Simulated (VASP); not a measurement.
# Zr12H2S in VASP: single point with PBE+D3(BJ)

Aim: the single point of Zr12H2S with PBE+D3(BJ).

Program: VASP 6.6.1. These are calculated values, not measurements. Logs are shortened: lines on timing, memory, paths and dates and some standing lists are left out, and cuts for length are marked.

### 1 The cell of the first run

The cell holds a slab with vacuum, 15 atoms: a = 6.460 Å, b = 6.460 Å, c = 16.145 Å, α = 90.00°, β = 90.00°, γ = 60.00°.

### 2 Single point, PBE+D3(BJ)

Contents of INCAR:

```
PREC = Accurate ; ENCUT = 400
EDIFF = 1E-6 ; ISMEAR = -1
SIGMA = 0.05 ; LREAL = F
LASPH = T ; NELM = 120
ALGO = Normal ; ISIF = 2
LWAVE = F ; LCHARG = F
GGA = PE ; IVDW = 12
NBANDS = 89 ; GGA_COMPAT = F
NELMDL = -8
```

Contents of KPOINTS:

```
regular mesh
0
Gamma
  3 3 1
```

Contents of POSCAR:

```
Zr12H2S
1.0
    6.4600000000      0.0000000000      0.0000000000
    3.2300000000      5.5945240000      0.0000000000
    0.0000000000      0.0000000000     16.1453900000
Zr S H
12 1 2
Direct
    0.0000000000      0.0000000000      0.0619371845
    0.5000000000      0.0000000000      0.0619371845
   -0.0000033962      0.5000067924      0.0619371845
    0.4999966038      0.5000067924      0.0619371845
   -0.1447158353      0.2843852310      0.2054889972
    0.3029573371      0.3586364095      0.2092795529
   -0.1460859647      0.7917384929      0.2296816615
    0.3378103483      0.8573204798      0.2218528013
   -0.0339476201     -0.0025381963      0.3702542955
    0.4995207992      0.0046116524      0.3625121474
   -0.0438334185      0.4741064655      0.3620414248
    0.5121778430      0.4394833233      0.3775876581
    0.8926362125      0.2819721571      0.4841258093
    1.3230247940     -0.2099195571      0.4279487829
    1.2579628019      0.3631765634      0.4364589521
```

Potentials or basis: VASP PAW PBE potentials, release 64 (Zr_sv, S, H).

Launch:

```console
$ cat potpaw_PBE.64/Zr_sv/POTCAR potpaw_PBE.64/S/POTCAR potpaw_PBE.64/H/POTCAR > POTCAR
$ mpirun -np 1 vasp_std > vasp.out
```

OUTCAR:

```text
PREC = Accurate
   ENCUT = 400
   EDIFF = 1E-6
   ISMEAR = -1
   LREAL = F
   LASPH = T
   NELM = 120
   ISIF = 2
   GGA = PE
   IVDW = 12
   NELMDL = -8
 IVDW          = 12

 ion  position               nearest neighbor table
   1  0.000  0.000  0.062-   5 2.81   8 3.20   3 3.23   4 3.23   2 3.23   2 3.23   4 3.23   3 3.23
                             7 3.36
   2  0.500  0.000  0.062-   8 3.10   6 3.11   3 3.23   4 3.23   1 3.23   1 3.23   3 3.23   4 3.23
                             7 3.36
   3  1.000  0.500  0.062-   6 2.92   5 3.08   7 3.16   2 3.23   1 3.23   4 3.23   4 3.23   1 3.23
                             2 3.23
   4  0.500  0.500  0.062-   6 3.05   5 3.06   1 3.23   2 3.23   3 3.23   3 3.23   2 3.23   1 3.23
                             8 3.27
   5  0.855  0.284  0.205-   1 2.81   8 2.97  11 3.02   4 3.06   3 3.08   9 3.11   6 3.16   7 3.21
                             7 3.30   6 3.35  12 3.38   8 3.55
   6  0.303  0.359  0.209-   7 2.87   3 2.92   4 3.05   2 3.11   8 3.14   5 3.16  11 3.16  10 3.17
                            12 3.19   8 3.35   5 3.35   7 3.63
   7  0.854  0.792  0.230-  11 2.80   6 2.87   9 2.90  10 2.93   8 3.15   3 3.16   5 3.21   5 3.30
                             8 3.36   2 3.36   1 3.36   6 3.63
   8  0.338  0.857  0.222-  10 2.85   5 2.97   2 3.10   6 3.14   7 3.15   9 3.19   1 3.20   4 3.27
                             6 3.35   7 3.36  12 3.44   5 3.55
   9  0.966  0.997  0.370-  14 2.21  13 2.47  12 2.90   7 2.90  10 2.99  11 3.05   5 3.11   8 3.19
                            11 3.42  10 3.47  12 3.57
  10  0.500  0.005  0.363-  15 2.37   8 2.85  12 2.86   7 2.93   9 2.99   6 3.17  11 3.22  11 3.30
                             9 3.47  12 3.62
  11  0.956  0.474  0.362-  15 2.09  13 2.47   7 2.80  12 3.00   5 3.02   9 3.05   6 3.16  10 3.22
                            10 3.30   9 3.42  12 3.49
  12  0.512  0.439  0.378-  14 2.13  15 2.16  13 2.74  10 2.86   9 2.90  11 3.00   6 3.19   5 3.38
                             8 3.44  11 3.49   9 3.57  10 3.62
  13  0.893  0.282  0.484-  11 2.47   9 2.47  12 2.74
  14  0.323  0.790  0.428-  12 2.13   9 2.21
  15  0.258  0.363  0.436-  11 2.09  12 2.16  10 2.37

  LATTYP: Found a hexagonal cell.
 ALAT       =     6.4599999061
 C/A-ratio  =     2.4992864140

  Lattice vectors:

 A1 = (  -3.2300000000,  -5.5945240000,   0.0000000000)
 A2 = (   6.4600000000,   0.0000000000,   0.0000000000)
 A3 = (   0.0000000000,   0.0000000000,  16.1453900000)

Analysis of symmetry for initial positions (statically):
=====================================================================
 Subroutine PRICEL returns:
 Original cell was already a primitive cell.

 Routine SETGRP: Setting up the symmetry group for a
 hexagonal supercell.

 Subroutine GETGRP returns: Found  1 space group operations
 (whereof  1 operations were pure point group operations)
 out of a pool of 24 trial point group operations.

The static configuration has the point symmetry C_1 .

Analysis of symmetry for dynamics (positions and initial velocities):
=====================================================================
 Subroutine PRICEL returns:
 Original cell was already a primitive cell.

 Routine SETGRP: Setting up the symmetry group for a
 hexagonal supercell.

 Subroutine GETGRP returns: Found  1 space group operations
 (whereof  1 operations were pure point group operations)
 out of a pool of 24 trial point group operations.

The dynamic configuration has the point symmetry C_1 .

 Subroutine INISYM returns: Found  1 space group operations
 (whereof  1 operations are pure point group operations),
 and found     1 'primitive' translations

----------------------------------------------------------------------------------------

                                     Primitive cell

  volume of cell :     583.5045

  direct lattice vectors                    reciprocal lattice vectors
     6.460000000  0.000000000  0.000000000     0.154798762 -0.089373108  0.000000000
     3.230000000  5.594524000  0.000000000     0.000000000  0.178746217  0.000000000
     0.000000000  0.000000000 16.145390000     0.000000000  0.000000000  0.061937185

  length of vectors
[... 47 lines left out ...]
  Cartesian coordinates                     Fractional coordinates (reciprocal lattice)
     0.051599587 -0.029791036  0.000000000     0.333333333  0.000000000  0.000000000
     0.000000000  0.059582072  0.000000000     0.000000000  0.333333333  0.000000000
     0.000000000  0.000000000  0.061937185     0.000000000  0.000000000  1.000000000

  Length of vectors
     0.059582071  0.059582072  0.061937185

  Shift w.r.t. Gamma in fractional coordinates (k-lattice)
     0.000000000  0.000000000  0.000000000

 Subroutine IBZKPT returns following result:
 ===========================================

 Found      5 irreducible k-points:

 Following reciprocal coordinates:
            Coordinates               Weight
  0.000000  0.000000  0.000000      1.000000
  0.333333 -0.000000  0.000000      2.000000
  0.333333  0.333333  0.000000      2.000000
  0.000000  0.333333  0.000000      2.000000
 -0.333333  0.333333  0.000000      2.000000
   k-points           NKPTS =      5   k-points in BZ     NKDIM =      5   number of bands    NBANDS=     89
   number of dos      NEDOS =    301   number of ions     NIONS =     15
   total plane-waves  NPLWV = 190512
   dimension x,y,z NGX =    42 NGY =   42 NGZ =  108
   dimension x,y,z NGXF=    84 NGYF=   84 NGZF=  216
   ions per type =              12   1   2
   NGX,Y,Z   is equivalent  to a cutoff of  10.81, 10.81, 11.12 a.u.
   NGXF,Y,Z  is equivalent  to a cutoff of  21.62, 21.62, 22.24 a.u.
 SYSTEM =  unknown system
   PREC   = accura    normal or accurate (medium, high low for compatibility)
   ISTART =      0    job   : 0-new  1-cont  2-samecut
   ICHARG =      2    charge: 1-file 2-atom 10-const
   ISPIN  =      1    spin polarized calculation?
   LNONCOLLINEAR =      F non collinear calculations
   LSORBIT =      F    spin-orbit coupling
   LASPH  =      T    aspherical Exc in radial PAW
   ENCUT  =  400.0 eV  29.40 Ry    5.42 a.u.  10.53 10.53 26.33*2*pi/ulx,y,z
   NELM   =    120;   NELMIN=  2; NELMDL= -8     # of ELM steps
   EDIFF  = 0.1E-05   stopping-criterion for ELM
   LREAL  =      F    real-space projection
   EDIFFG = 0.1E-04   stopping-criterion for IOM
   NSW    =      0    number of steps for IOM
   IBRION =     -1    ionic relax: 0-MD 1-quasi-New 2-CG
   NFREE  =      0    steps in history (QN), initial steepest desc. (CG)
   ISIF   =      2    stress and relaxation
   ISYM   =      2    0-nonsym 1-usesym 2-fastsym
   POTIM  = 0.5000    time-step for ionic-motion
   TEBEG  =    0.0;   TEEND  =   0.0 temperature during run
   PSTRESS=    0.0 pullay stress
   NELECT =     152.0000    total number of electrons
   NUPDOWN=      -1.0000    fix difference up-down
   EMIN   =  10.00;   EMAX   =-10.00  energy-range for DOS
   EFERMI =   0.00;   METHOD = LEGACY
   ISMEAR =    -1;   SIGMA  =   0.05  broadening in eV -4-tet -1-fermi 0-gaus
   EFERMI_NEDOS =   21; number of points for ismear=-14 and -15
   IALGO  =     38    algorithm
   IMIX   =      4    mixing-type and parameters
     AMIX     =   0.40;   BMIX     =  1.00
     AMIX_MAG =   1.60;   BMIX_MAG =  1.00
  volume/ion in A,a.u.               =      38.90       262.51
  Fermi-wavevector in a.u.,A,eV,Ry     =   1.045542  1.975787 14.873306  1.093157
  Thomas-Fermi vector in A             =   2.180342
   LORBIT       =      0    0 simple, 1 ext, 2 COOP (PROOUT), +10 PAW based schemes
   GGA     = PE    functional components
   LHFCALC =     F    Hartree Fock is set to
   AEXX    =    0.0000 exact exchange contribution
   IVDW    =    12    specifies the selected vdW correction
   LEPSILON=     F    determine dielectric tensor
   LRPA    =     F    only Hartree local field effects (RPA)
 non-spin polarized calculation
  energy-cutoff  :      400.00
  volume of cell :      583.50
 maximum number of plane-waves:     10618
 NGX is ok and might be reduce to    42

 number of electron     152.0000000 magnetization

 Free energy of the ion-electron system (eV)
  ---------------------------------------------------
  ext. energy  EPLUGINS =         0.00000000
  ---------------------------------------------------
  free energy    TOTEN  =      -109.15210031 eV

  energy without entropy =     -109.00678149  energy(sigma->0) =     -109.07944090

 E-fermi :   2.4089     XC(G=0):  -6.6916

 val. band max:        2.3927837569   @ k =   0.3333  -0.0000   0.0000
 cond. band min:       2.4507413117   @ k =   0.3333  -0.0000   0.0000
 fundamental gap:      0.0579575548
 Fermi energy:         2.4089306409

 k-point     1 :       0.0000    0.0000    0.0000
  band No.  band energies     occupation
      1     -46.6048      2.00000
      2     -46.5280      2.00000
      3     -46.4671      2.00000
      4     -46.4573      2.00000
      5     -46.4145      2.00000
      6     -46.2478      2.00000
[... 444 lines left out ...]
     87       3.3809      0.00000
     88       3.4902      0.00000
 [bands above 88 left out]

------------------------ aborting loop because EDIFF is reached ----------------------------------------

 Edisp (eV)   -4.90534

 E8    (eV) :    -2.5357

  FORCE on cell =-STRESS in cart. coord.  units (eV):
  Direction    XX          YY          ZZ          XY          YZ          ZX
  --------------------------------------------------------------------------------------
  -------------------------------------------------------------------------------------
  Total      -6.91880    -4.97449     4.04147     1.73152     1.08773    -0.38225
  in kB     -18.99753   -13.65889    11.09699     4.75439     2.98667    -1.04958
  external pressure =       -7.19 kB  Pullay stress =        0.00 kB

 VOLUME and BASIS-vectors are now :
 -----------------------------------------------------------------------------
  energy-cutoff  :      400.00
  volume of cell :      583.50
      direct lattice vectors                 reciprocal lattice vectors
     6.460000000  0.000000000  0.000000000     0.154798762 -0.089373108  0.000000000
     3.230000000  5.594524000  0.000000000     0.000000000  0.178746217  0.000000000
     0.000000000  0.000000000 16.145390000     0.000000000  0.000000000  0.061937185

 POSITION                                       TOTAL-FORCE (eV/Angst)
 -----------------------------------------------------------------------------------
      0.00000      0.00000      1.00000        -0.192711     -0.853585     -0.064065
      3.23000      0.00000      1.00000         0.378250      0.056536      0.505273
      8.07500      2.79730      1.00000        -0.227175      0.364579     -0.396756
      4.84500      2.79730      1.00000         0.068849      0.368615      0.028424
      6.44370      1.59100      3.31770        -0.880847      0.938259      0.456154
      3.11550      2.00640      3.37890         0.958436     -0.844751      0.025778
      8.07360      4.42940      3.70830        -0.377202      1.106050     -2.541138
      4.95140      4.79630      3.58190        -0.082513     -1.255288     -0.695166
      9.46250      5.58032      5.97790         1.084508     -1.721226      0.825144
      3.24180      0.02580      5.85290        -1.382836     -0.246928      1.169738
      7.70820      2.65240      5.84530         1.488383      0.032653      0.971961
      4.72820      2.45870      6.09630        -0.515397      1.968844      0.303010
      6.67720      1.57750      7.81640        -0.939248      0.311879     -0.039287
      4.63870      4.42012      6.90940         0.026451      0.132699     -0.187482
      2.83950      2.03180      7.04680         0.593052     -0.358335     -0.361587
 -----------------------------------------------------------------------------------
    total drift:                                0.000118      0.000106      0.000091

  FREE ENERGIE OF THE ION-ELECTRON SYSTEM (eV)
  ---------------------------------------------------
  free  energy   TOTEN  =      -114.0574361200 eV

  energy  without entropy=     -113.9121173088  energy(sigma->0) =     -113.98477671
```

Run time: 17 min. Hardware: 1 thread of Intel Xeon 8259CL, shared host; peak memory 0.55 GiB.

What came out:

```yaml
Free_energy: -114.0574 eV
Largest_force: 2.797 eV/Å
Band_gap_on_the_k_mesh: zero (bands 76 and 77 overlap by 0.52 eV)
Dispersion_energy_per_atom: -0.327 eV
```

Forces on the atoms (eV/Å):
```
Zr  -0.193 -0.854 -0.064
Zr   0.378  0.057  0.505
Zr  -0.227  0.365 -0.397
Zr   0.069  0.369  0.028
Zr  -0.881  0.938  0.456
Zr   0.958 -0.845  0.026
Zr  -0.377  1.106 -2.541
Zr  -0.083 -1.255 -0.695
Zr   1.085 -1.721  0.825
Zr  -1.383 -0.247  1.170
Zr   1.488  0.033  0.972
Zr  -0.515  1.969  0.303
S   -0.939  0.312 -0.039
H    0.026  0.133 -0.187
H    0.593 -0.358 -0.362
```

Levels at points of the mesh, in eV from the Fermi level:
```csv
k point,band 73,band 74,band 75,band 76,band 77,band 78,band 79,band 80
"(0.00, 0.00, 0.00)",-0.03,0.18,0.26,0.30,0.60,0.70,0.73,0.74
```

Caveat: the k points lie up to 0.37 Å⁻¹ apart, too coarse for converged energies and pressures of a metal; the atoms stand as in a frame of molecular dynamics; there is no dipole correction, which matters where the two faces differ.

The gap in the log of VASP goes by the Fermi energy; the results here count the filled bands.